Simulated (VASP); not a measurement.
Runs of VASP 6.6.1 on Fe. The structure is that of space group P6_3/mmc (No. 194), or close to it. The cells are those of the table. 

```csv
task,cell,k mesh,cutoff (eV),gap on the mesh (eV),pressure (GPa),relaxed volume (Å³/atom),largest force (eV/Å)
relaxation of cell and atoms,"relaxed from a = 3.668, b = 3.668, c = 4.232 Å, angles 90.0, 90.0, 120.0°, 4 atoms",6 × 6 × 4,600,-,0.2,12.26,-
single point,"a = 3.595, b = 3.595, c = 4.818 Å, angles 90.0, 90.0, 120.0°, 4 atoms",15 × 15 × 10,520,none,(b),-,(a)
relaxation of cell and atoms,"relaxed from a = 3.221, b = 3.221, c = 5.315 Å, angles 90.0, 90.0, 120.0°, 4 atoms",6 × 6 × 4,600,none,0.3,13.79,0.01
relaxation of cell and atoms,"relaxed from a = 2.779, b = 2.779, c = 7.568 Å, angles 90.0, 90.0, 120.0°, 4 atoms",9 × 9 × 2,600,-,0.1,12.29,-
single point,"a = 3.668, b = 3.668, c = 4.232 Å, angles 90.0, 90.0, 120.0°, 4 atoms",9 × 9 × 2,520,none,-0.4,-,-
single point,"a = 3.589, b = 3.589, c = 4.836 Å, angles 90.0, 90.0, 120.0°, 4 atoms",6 × 6 × 4,520,none,-0.7,-,0.04
single point,"a = 3.671, b = 3.671, c = 4.210 Å, angles 90.0, 90.0, 120.0°, 4 atoms",15 × 15 × 12,520,none,-0.4,-,-
single point,"a = 3.678, b = 3.678, c = 4.195 Å, angles 90.0, 90.0, 120.0°, 4 atoms",6 × 6 × 4,520,none,-0.4,-,-
```

Alike in all rows: level r2SCAN; potentials or basis VASP PAW PBE potentials, release 64 (Fe); no spin polarisation; smearing gaussian 0.1 eV.

Task: Estimate the missing entries.

Result: (a) 0.02; (b) -0.8.

Caveats: some runs use coarse meshes; the PAW data sets were made with another functional, which shifts forces and pressure a little; the run has no spin polarisation; the bands computed are all filled at some k points, so no gap is given (some runs); the volume moved by over 15 % at a fixed basis, so the end points are rough (some runs).

A gap of «none» marks levels without a gap at the run's occupations.

Wall times with 4 atoms in the input: r2SCAN single point (5 runs), 2 to 13 min each; r2SCAN cell relaxation (3 runs), 2.6 to 70 min each. They ran on one MPI rank of AMD EPYC 7R43 (Zen 3) or Intel Xeon 6975P-C (Granite Rapids). Launch command: `mpirun -np 1 vasp_std > vasp.out`. The times give a sense of scale, and aren't a controlled comparison. The hosts were shared, so the times are rough.
